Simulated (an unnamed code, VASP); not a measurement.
**One calculation of Si7Ge, two programs**

The input INCAR:

```
PREC = Accurate ; ENCUT = 520
EDIFF = 1E-7 ; ISMEAR = 0
SIGMA = 0.03 ; LREAL = False
LASPH = True ; NELM = 100
ALGO = Normal ; ISIF = 2
LWAVE = False ; LCHARG = False
GGA = PS ; NBANDS = 31
```

The input KPOINTS:

```
Automatic mesh
0
Gamma
  6 6 6
```

POSCAR

```
Si7Ge
1.0
    5.4653950700      0.0000000000      0.0000000000
    0.0000000000      5.4653950700      0.0000000000
    0.0000000000      0.0000000000      5.4653950700
Si Ge
7 1
Direct
    0.2433933071      0.2321963861      0.3105344144
    0.0171980511      0.5266336735      0.5129008380
    0.4936848110      0.4972533719      0.0017001971
    0.4743318643      0.0384712666      0.5070697245
    0.7708123345      0.2301504086      0.6978460025
    0.7446965690      0.7203556178      0.2382738530
    0.2626378453      0.7453881147      0.7152658296
   -0.0067547824      0.0095511608      0.0164091408
```

Input for the unnamed code:

```yaml
crystal:
  lattice:
    - [5.46539507, 0.0, 0.0]
    - [0.0, 5.46539507, 0.0]
    - [0.0, 0.0, 5.46539507]
  atoms:
    - { symbol: Si, position: [0.2433933071, 0.2321963861, 0.3105344144] }
    - { symbol: Si, position: [0.0171980511, 0.5266336735, 0.512900838] }
    - { symbol: Si, position: [0.493684811, 0.4972533719, 0.0017001971] }
    - { symbol: Si, position: [0.4743318643, 0.0384712666, 0.5070697245] }
    - { symbol: Si, position: [0.7708123345, 0.2301504086, 0.6978460025] }
    - { symbol: Si, position: [0.744696569, 0.7203556178, 0.238273853] }
    - { symbol: Si, position: [0.2626378453, 0.7453881147, 0.7152658296] }
    - { symbol: Ge, position: [-0.0067547824, 0.0095511608, 0.0164091408] }
basis:
  ecutwfc: 420
kpoints:
  mp_grid: { grid: [6, 6, 6] }
hamiltonian:
  xc: pbesol
scf:
  occupations: { method: gaussian, width: 0.03 }
output:
  forces: true
  stress: true
  eigenvalues: true
```

Change from the starting cell: all atoms moved at random (sigma 0.22 Å a component).

Alike in both runs: task single point; functional PBEsol; k mesh 6 × 6 × 6; occupations gaussian, width 0.03 eV; no spin polarisation.

```csv
,VASP,unnamed code
version,VASP 6.6.1,unnamed code
potentials or method,"VASP PAW PBE potentials, release 64 (Si, Ge_d)","scalar-relativistic, plane waves, PAW"
plane-wave cutoff (eV),520,420
valence electrons in the cell,42,42
```

VASP gave:

* gap on the k mesh at the Fermi level (eV): none
* pressure (GPa): 4.2
* traceless stress, the component that is largest in VASP (GPa): 9.20
* rms of the force components (eV/Å): 2.596

Task: Estimate the unnamed code's values.

Result: gap on the k mesh at the Fermi level (eV): none; pressure (GPa): 4.2; traceless stress, the component that is largest in VASP (GPa): 9.17; rms of the force components (eV/Å): 2.594.

VASP's potentials were made for PBE, not for PBEsol. Atom by atom the forces differ by 0.005 eV/Å (rms over components). A gap of «none» marks a metal or a gap that the smearing closes.

Time and hardware:

|  | unnamed code | VASP |
| --- | --- | --- |
| wall time | 22 s | not given |
| run on | 2 threads | 1 core |
| processor | Arm Neoverse V2 | Intel Xeon 8259CL |
| launch command | `dft run input.yaml --threads 2 --pin off --max-ram 5120MiB --backend cpu --events-out ev --progress --plain --runs-dir out` | `mpirun -np 1 vasp_std > vasp.out` |

Each time is that of a single run on a host shared with other jobs, which can slow it. A time includes anything else that the run computed. The unnamed code was a development build.
